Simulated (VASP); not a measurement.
# Ta (Im-3m) in VASP: further runs

Runs on Ta. Level: LDA. Tasks: relaxation of cell and atoms, single point.

Program: VASP 6.6.1. These are calculated values, not measurements. Logs are shortened: lines on timing, memory, paths and dates and some standing lists are left out, and cuts for length are marked.

### Step 1. The cell of the first run

The structure is cubic, space group Im-3m (No. 229). Conventional cell: a = 3.247 Å, b = 3.247 Å, c = 3.247 Å, α = 90.00°, β = 90.00°, γ = 90.00°. Within 3.7 Å of Ta (site symmetry m-3m) lie 14 Ta at 2.81 to 3.25 Å.

### Step 2. Relaxation of cell and atoms, LDA

INCAR

```
ALGO = Normal
EDIFF = 1E-7
EDIFFG = -0.002
ENCUT = 500
GGA = CA
GGA_COMPAT = False
IBRION = 2
ISIF = 3
ISMEAR = 0
LASPH = True
LCHARG = False
LREAL = False
LWAVE = False
NELM = 120
NELMIN = 4
NSW = 100
PREC = Accurate
SIGMA = 0.1
```

KPOINTS

```
k-points
0
Gamma
  18 18 18
```

POSCAR

```
Ta
1.0
   -1.6234893960      1.6234893960      1.6234893960
    1.6234893960     -1.6234893960      1.6234893960
    1.6234893960      1.6234893960     -1.6234893960
Ta
1
Direct
    0.0000000000      0.0000000000      0.0000000000
```

Potentials or basis: VASP PAW LDA potentials, release 64 (Ta_pv).

Run with:

```console
$ cat potpaw_LDA.64/Ta_pv/POTCAR > POTCAR
$ mpirun -np 1 vasp_std > vasp.out
```

OUTCAR:

```text
EDIFF = 1E-7
   EDIFFG = -0.002
   ENCUT = 500
   GGA = CA
   IBRION = 2
   ISIF = 3
   ISMEAR = 0
   LASPH = True
   LREAL = False
   NELM = 120
   NELMIN = 4
   NSW = 100
   PREC = Accurate

 ion  position               nearest neighbor table
   1  0.000  0.000  0.000-

  LATTYP: Found a body centered cubic cell.
 ALAT       =     3.2469787920

  Lattice vectors:

 A1 = (  -1.6234893960,   1.6234893960,   1.6234893960)
 A2 = (   1.6234893960,  -1.6234893960,   1.6234893960)
 A3 = (   1.6234893960,   1.6234893960,  -1.6234893960)

Analysis of symmetry for initial positions (statically):
=====================================================================
 Subroutine PRICEL returns:
 Original cell was already a primitive cell.

 Routine SETGRP: Setting up the symmetry group for a
 body centered cubic supercell.

 Subroutine GETGRP returns: Found 48 space group operations
 (whereof 48 operations were pure point group operations)
 out of a pool of 48 trial point group operations.

The static configuration has the point symmetry O_h .

Analysis of symmetry for dynamics (positions and initial velocities):
=====================================================================
 Subroutine PRICEL returns:
 Original cell was already a primitive cell.

 Routine SETGRP: Setting up the symmetry group for a
 body centered cubic supercell.

 Subroutine GETGRP returns: Found 48 space group operations
 (whereof 48 operations were pure point group operations)
 out of a pool of 48 trial point group operations.

The dynamic configuration has the point symmetry O_h .

 Subroutine INISYM returns: Found 48 space group operations
 (whereof 48 operations are pure point group operations),
 and found     1 'primitive' translations

----------------------------------------------------------------------------------------

                                     Primitive cell

  volume of cell :      17.1162

  direct lattice vectors                    reciprocal lattice vectors
    -1.623489396  1.623489396  1.623489396     0.000000000  0.307978605  0.307978605
     1.623489396 -1.623489396  1.623489396     0.307978605  0.000000000  0.307978605
     1.623489396  1.623489396 -1.623489396     0.307978605  0.307978605  0.000000000

  length of vectors
     2.811966119  2.811966119  2.811966119     0.435547521  0.435547521  0.435547521

  position of ions in fractional coordinates (direct lattice)
     0.000000000  0.000000000  0.000000000

[... 92 lines left out ...]
   IALGO  =     38    algorithm
   IMIX   =      4    mixing-type and parameters
     AMIX     =   0.40;   BMIX     =  1.00
     AMIX_MAG =   1.60;   BMIX_MAG =  1.00
  volume/ion in A,a.u.               =      17.12       115.51
  Fermi-wavevector in a.u.,A,eV,Ry     =   1.412764  2.669737 27.155895  1.995902
  Thomas-Fermi vector in A             =   2.534479
   LORBIT       =      0    0 simple, 1 ext, 2 COOP (PROOUT), +10 PAW based schemes
   GGA     = CA    functional components
   LHFCALC =     F    Hartree Fock is set to
   AEXX    =    0.0000 exact exchange contribution
   IVDW    =     0    specifies the selected vdW correction
   LEPSILON=     F    determine dielectric tensor
   LRPA    =     F    only Hartree local field effects (RPA)
 conjugate gradient relaxation of ions
 non-spin polarized calculation
 Gauss-broadening in eV      SIGMA  =   0.10
  energy-cutoff  :      500.00
  volume of cell :       17.12
 maximum number of plane-waves:       466
 NGX is ok and might be reduce to    24

--------------------------------------- Ionic step        1  -------------------------------------------

 number of electron      10.9999999 magnetization

 Free energy of the ion-electron system (eV)
  ---------------------------------------------------
  ext. energy  EPLUGINS =         0.00000000
  ---------------------------------------------------
  free energy    TOTEN  =       -12.83179909 eV

  energy without entropy =      -12.82595954  energy(sigma->0) =      -12.82887931

------------------------ aborting loop because EDIFF is reached ----------------------------------------

  FORCE on cell =-STRESS in cart. coord.  units (eV):
  Direction    XX          YY          ZZ          XY          YZ          ZX
  --------------------------------------------------------------------------------------
  -------------------------------------------------------------------------------------
  Total        0.2257087      0.2257087      0.2257087     -0.0000000     -0.0000000      0.0000000
  in kB       21.1276134     21.1276134     21.1276134     -0.0000000     -0.0000000      0.0000000
  external PRESSURE =      21.1276134 kB  Pullay stress =       0.0000000 kB
[... 57 lines left out ...]
--------------------------------------- Ionic step        3  -------------------------------------------

 number of electron      11.0000000 magnetization

 Free energy of the ion-electron system (eV)
  ---------------------------------------------------
  ext. energy  EPLUGINS =         0.00000000
  ---------------------------------------------------
  free energy    TOTEN  =       -12.83284611 eV

  energy without entropy =      -12.82708124  energy(sigma->0) =      -12.82996368

 E-fermi :   5.7476     XC(G=0): -13.0084

 val. band max:        5.7469304696   @ k =  -0.2222   0.2222   0.0556
 cond. band min:       5.7475655601   @ k =  -0.3333   0.3333   0.1667
 fundamental gap:      0.0006350905
 Fermi energy:         5.7475635769

 k-point     1 :       0.0000    0.0000    0.0000
  band No.  band energies     occupation
      1     -26.9856      2.00000
      2     -26.9856      2.00000
      3     -26.9856      2.00000
      4      -2.2477      2.00000
      5       6.4174      0.00000
      6       6.4174      0.00000
      7       6.4174      0.00000
      8       9.8265      0.00000
      9       9.8265      0.00000
[... 265 lines left out ...]
 k-point    24 :       0.3889    0.1111    0.0000
  band No.  band energies     occupation
      1     -28.2707      2.00000
      2     -27.4636      2.00000
      3     -27.0562      2.00000
      4       1.6175      2.00000
      5       4.1776      2.00000
      6       6.6274      0.00000
      7       9.5985      0.00000
      8      10.9669      0.00000
      9      14.0295      0.00000

 [... further k-points ...]

------------------------ aborting loop because EDIFF is reached ----------------------------------------

  FORCE on cell =-STRESS in cart. coord.  units (eV):
  Direction    XX          YY          ZZ          XY          YZ          ZX
  --------------------------------------------------------------------------------------
  -------------------------------------------------------------------------------------
  Total       -0.0018913     -0.0018913     -0.0018913      0.0000000      0.0000000      0.0000000
  in kB       -0.1753785     -0.1753785     -0.1753785      0.0000000      0.0000000      0.0000000
  external PRESSURE =      -0.1753785 kB  Pullay stress =       0.0000000 kB
[... 16 lines left out ...]
  FREE ENERGIE OF THE ION-ELECTRON SYSTEM (eV)
  ---------------------------------------------------
  free  energy   TOTEN  =       -12.8328461063 eV

  energy  without entropy=      -12.8270812448  energy(sigma->0) =      -12.82996368

 reached required accuracy - stopping structural energy minimisation
```

OSZICAR:

```text
N       E                     dE             d eps       ncg     rms          rms(c)
DAV:   1     0.442889293091E+02    0.44289E+02   -0.64883E+03  3510   0.114E+03
DAV:   2    -0.126289654764E+02   -0.56918E+02   -0.56100E+02  4523   0.243E+02
DAV:   3    -0.132856194989E+02   -0.65665E+00   -0.62871E+00  4080   0.258E+01
DAV:   4    -0.132895398137E+02   -0.39203E-02   -0.39191E-02  3991   0.169E+00
[... 20 lines left out ...]
DAV:   3    -0.128327629821E+02    0.64046E-02   -0.20388E-02  3631   0.179E+00    0.229E-01
DAV:   4    -0.128328467659E+02   -0.83784E-04   -0.25598E-04  4275   0.171E-01    0.235E-02
DAV:   5    -0.128328459376E+02    0.82832E-06   -0.22537E-05  3684   0.580E-02    0.139E-02
DAV:   6    -0.128328461036E+02   -0.16598E-06   -0.57388E-07  3946   0.880E-03    0.616E-04
DAV:   7    -0.128328461063E+02   -0.26901E-08   -0.34741E-09  1881   0.705E-04
   3 F= -.12832846E+02 E0= -.12829964E+02  d E =-.104702E-02
```

CONTCAR:

```text
Ta
   1.00000000000000
    -1.6285752600450363    1.6285752600450363    1.6285752600450363
     1.6285752600450363   -1.6285752600450363    1.6285752600450363
     1.6285752600450363    1.6285752600450363   -1.6285752600450363
  Ta
     1
Direct
     0.0000000000000000    0.0000000000000000    0.0000000000000000

  0.00000000E+00  0.00000000E+00  0.00000000E+00
```

Run time: 46 s. Hardware: 1 thread of Intel Xeon 8481C, shared host; peak memory 0.16 GiB.

Results:

```
Free energy                           : -12.8328 eV
Relaxed volume                        : 17.28 Å³/atom
Relaxed cell                          : a = 2.821 Å, b = 2.821 Å, c = 2.821 Å, α = 109.47°, β = 109.47°, γ = 109.47°
Space group after relaxing (to 0.1 Å) : Im-3m (No. 229)
Energy gained by relaxing             : 1.0 meV/atom
Ionic steps                           : 3
Pressure after relaxing               : 0.0 GPa
Band gap on the k mesh                : zero (an odd number of electrons rules out a gap without spin polarisation)
```

The path:
| step | energy change (eV) | largest force (eV/Å) | pressure (GPa) | volume (Å³) |
| --- | --- | --- | --- | --- |
| 1 | 0.0000 | 0.0000 | 2.11 | 17.12 |
| 2 | 0.0053 | 0.0000 | -4.93 | 17.68 |
| 3 | -0.0010 | 0.0000 | -0.02 | 17.28 |

Final structure:
```
Ta
1.0
    -1.62858    1.62858    1.62858
     1.62858   -1.62858    1.62858
     1.62858    1.62858   -1.62858
Ta
1
Direct
  0.00000 0.00000 0.00000
```

Caveat: spin-orbit coupling is left out, which moves the levels of the heavy elements.

### Step 3. Single point, LDA

This run uses another cell than the first one, of 18.13 Å³/atom.

INCAR

```
  PREC = Accurate
  ENCUT = 500
  EDIFF = 1E-6
  ISMEAR = 0
  SIGMA = 0.1
  LREAL = F
  LASPH = T
  NELM = 120
  ALGO = Normal
  ISIF = 2
  LWAVE = F
  LCHARG = T
  LELF = T
  LVHAR = T
  NBANDS = 12
  GGA_COMPAT = F
```

KPOINTS

```
Automatic mesh
0
Gamma
  8 8 8
```

POSCAR

```
Ta
1.0
   -1.6549278100      1.6549278100      1.6549278100
    1.6549278100     -1.6549278100      1.6549278100
    1.6549278100      1.6549278100     -1.6549278100
Ta
1
Direct
    0.0000000000      0.0000000000      0.0000000000
```

Potentials or basis: VASP PAW LDA potentials, release 64 (Ta_pv).

Run with:

```console
$ cat potpaw_LDA.64/Ta_pv/POTCAR > POTCAR
$ mpirun -np 1 vasp_std > vasp.out
```

OUTCAR:

```text
PREC = Accurate
   ENCUT = 500
   EDIFF = 1E-6
   ISMEAR = 0
   LREAL = F
   LASPH = T
   NELM = 120
   ISIF = 2

 ion  position               nearest neighbor table
   1  0.000  0.000  0.000-

  LATTYP: Found a body centered cubic cell.
 ALAT       =     3.3098556200

  Lattice vectors:

 A1 = (  -1.6549278100,   1.6549278100,   1.6549278100)
 A2 = (   1.6549278100,  -1.6549278100,   1.6549278100)
 A3 = (   1.6549278100,   1.6549278100,  -1.6549278100)

[... 538 lines left out ...]
     12      21.5866      0.00000

 [... further k-points ...]

------------------------ aborting loop because EDIFF is reached ----------------------------------------

  FORCE on cell =-STRESS in cart. coord.  units (eV):
  Direction    XX          YY          ZZ          XY          YZ          ZX
  --------------------------------------------------------------------------------------
  -------------------------------------------------------------------------------------
  Total       -1.2608678     -1.2608678     -1.2608678      0.0000000     -0.0000000      0.0000000
  in kB     -111.4250893   -111.4250893   -111.4250893      0.0000000     -0.0000000      0.0000000
  external PRESSURE =    -111.4250893 kB  Pullay stress =       0.0000000 kB

 VOLUME and BASIS-vectors are now :
 -----------------------------------------------------------------------------
  energy-cutoff  :      500.00
  volume of cell :       18.13
      direct lattice vectors                 reciprocal lattice vectors
    -1.654927810  1.654927810  1.654927810     0.000000000  0.302127982  0.302127982
     1.654927810 -1.654927810  1.654927810     0.302127982  0.000000000  0.302127982
     1.654927810  1.654927810 -1.654927810     0.302127982  0.302127982  0.000000000

 POSITION                                       TOTAL-FORCE (eV/Angst)
 -----------------------------------------------------------------------------------
      0.00000      0.00000      0.00000         0.000000      0.000000      0.000000
 -----------------------------------------------------------------------------------
    total drift:                                0.000000      0.000000     -0.000000

  FREE ENERGIE OF THE ION-ELECTRON SYSTEM (eV)
  ---------------------------------------------------
  free  energy   TOTEN  =       -12.8336762687 eV

  energy  without entropy=      -12.8298786262  energy(sigma->0) =      -12.83177745
```

stdout:

```text
POSCAR found type information on POSCAR Ta
 POSCAR found :  1 types and       1 ions
 scaLAPACK will be used
 LDA part: xc-table for (Slater(with rela. corr.)+CA(PZ))
 , standard interpolation
 POSCAR, INCAR and KPOINTS ok, starting setup
 FFT: planning ... GRIDC
 FFT: planning ... GRID_SOFT
 FFT: planning ... GRID
 WAVECAR not read
 entering main loop
```

It took 4.9 s on 1 thread of Intel Xeon 8481C, shared host; peak memory 0.13 GiB.

What came out:

```yaml
Free_energy: -12.8337 eV
Pressure: -11.1 GPa
Band_gap_on_the_k_mesh: zero (an odd number of electrons rules out a gap without spin polarisation)
```

Caveat: the cell stands under tension; spin-orbit coupling is left out, which moves the levels of the heavy elements.

### Step 4. Single point, LDA

This run uses another cell than the first one, of 17.21 Å³/atom.

INCAR

```
ALGO     = Normal         # electronic algorithm
EDIFF    = 1E-6           # SCF threshold, eV
ENCUT    = 500            # plane-wave cutoff, eV
GGA      = CA             # functional
GGA_COMPAT= False        
ISIF     = 2              # what is computed and relaxed
ISMEAR   = 0              # smearing method
LASPH    = True           # aspherical terms in the spheres
LCHARG   = False          # write CHGCAR
LREAL    = False          # projectors in reciprocal space
LWAVE    = False          # write WAVECAR
NBANDS   = 12             # bands
NELM     = 120            # most SCF steps
PREC     = Accurate       # precision mode
SIGMA    = 0.1            # smearing width, eV
```

KPOINTS

```
k-points
0
Gamma
  18 18 18
```

POSCAR

```
Ta
1.0
   -1.6263448626      1.6263448626      1.6263448626
    1.6263448626     -1.6263448626      1.6263448626
    1.6263448626      1.6263448626     -1.6263448626
Ta
1
Direct
    0.0000000000      0.0000000000      0.0000000000
```

Run with:

```console
$ cat potpaw_LDA.64/Ta_pv/POTCAR > POTCAR
$ mpirun -np 1 vasp_std > vasp.out
```

It took 23 s on 1 thread of Intel Xeon 8481C, shared host; peak memory 0.16 GiB.

Results (log left out):

- Free energy: -12.8327 eV
- Pressure: 0.9 GPa
- Band gap on the k mesh: zero (an odd number of electrons rules out a gap without spin polarisation)

Levels at points of the mesh, in eV from the Fermi level:
```
           k point  band 4  band 5  band 6  band 7  band 8  band 9
(0.00, 0.00, 0.00)   -8.01    0.67    0.67    0.67    4.10    4.10
(0.50, 0.00, 0.00)   -4.58   -1.72    1.97    4.01    5.07    8.21
(0.50, 0.50, 0.50)   -4.10   -4.10    7.17    7.17    7.17    9.18
```

Caveat: spin-orbit coupling is left out, which moves the levels of the heavy elements.

### Step 5. Summary

```tsv
task	cell	k mesh	gap on the mesh (eV)	pressure (GPa)
relaxation of cell and atoms	relaxed from a = 2.812 Å, angles 109.5°, 1 atom	18 × 18 × 18	none	0.0
single point	a = 2.866 Å, angles 109.5°, 1 atom	8 × 8 × 8	none	-11.1
single point	a = 2.817 Å, angles 109.5°, 1 atom	18 × 18 × 18	none	0.9
```

Alike in all rows: level LDA; potentials or basis VASP PAW LDA potentials, release 64 (Ta_pv); no spin polarisation; cutoff (eV) 500; smearing gaussian 0.1 eV.

Caveats: spin-orbit coupling is left out, which moves the levels of the heavy elements; the cell stands under tension (at least some runs).

Total energies depend on the potentials used, so only differences within one code and one set of settings carry meaning.

The gap in the log of VASP goes by the Fermi energy; the results here count the filled bands.